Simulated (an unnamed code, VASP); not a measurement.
One calculation of NbTlTe4, two programs

```
Nb Tl Te
1.0
    -4.16007    4.16007    3.12668
     4.16007   -4.16007    3.12668
     4.16007    4.16007   -3.12668
Nb Tl Te
1 1 4
Direct
  0.25289 0.25289 0.00000
  0.72564 0.72564 0.00000
  0.06511 0.77293 0.70781
  0.06511 0.35730 0.29219
  0.77293 0.06511 0.70781
  0.35730 0.06511 0.29219
```

Alike in both runs: functional PBE; k mesh 4 × 4 × 4; occupations gaussian, width 0.1 eV; no spin polarisation.

The unnamed code relaxed the structure, and its values are those at the end. VASP's run is a single point on that final structure, the one shown.

```csv
,VASP,unnamed code
version,VASP 6.6.1,unnamed code
potentials or method,"VASP PAW PBE potentials, release 64 (Nb_sv, Tl_d, Te)","scalar-relativistic, plane waves, PAW"
plane-wave cutoff (eV),520,420
valence electrons in the cell,50,90
```

|  | VASP | unnamed code | unnamed code less VASP |
| --- | --- | --- | --- |
| gap on the k mesh at the Fermi level (eV) | 0.08 | 0.08 | -0.001 |
| least direct gap on the mesh (eV) | 0.08 | 0.08 | -0.001 |
| pressure (GPa) | 0.1 | 0.2 | +0.06 |
| rms of the force components (eV/Å) | 0.014 | 0.011 | -0.0029 |

The functional is the same, so the differences come from potentials, cutoffs and numerics. VASP's potentials hold 50 valence electrons a cell and the unnamed code's 90, so a difference there can come from the potentials and not from the codes.

Spin-orbit coupling is off throughout.

Cost of the runs:

|  | unnamed code | VASP |
| --- | --- | --- |
| wall time | 202 s | not given |
| run on | 1 thread | 1 core |
| processor | AMD EPYC 7B13 (Zen 3) | Intel Xeon 8259CL |
| launch command | `dft run input.yaml --threads 1 --pin off --max-ram 2560MiB --backend cpu --events-out ev --progress --plain --runs-dir out` | `mpirun -np 1 vasp_std > vasp.out` |

Each time is that of a single run on a shared host, so it is rough. The unnamed code's time covers its whole relaxation, of 19 steps. The unnamed code was a development build. These times show the scale of the cost.
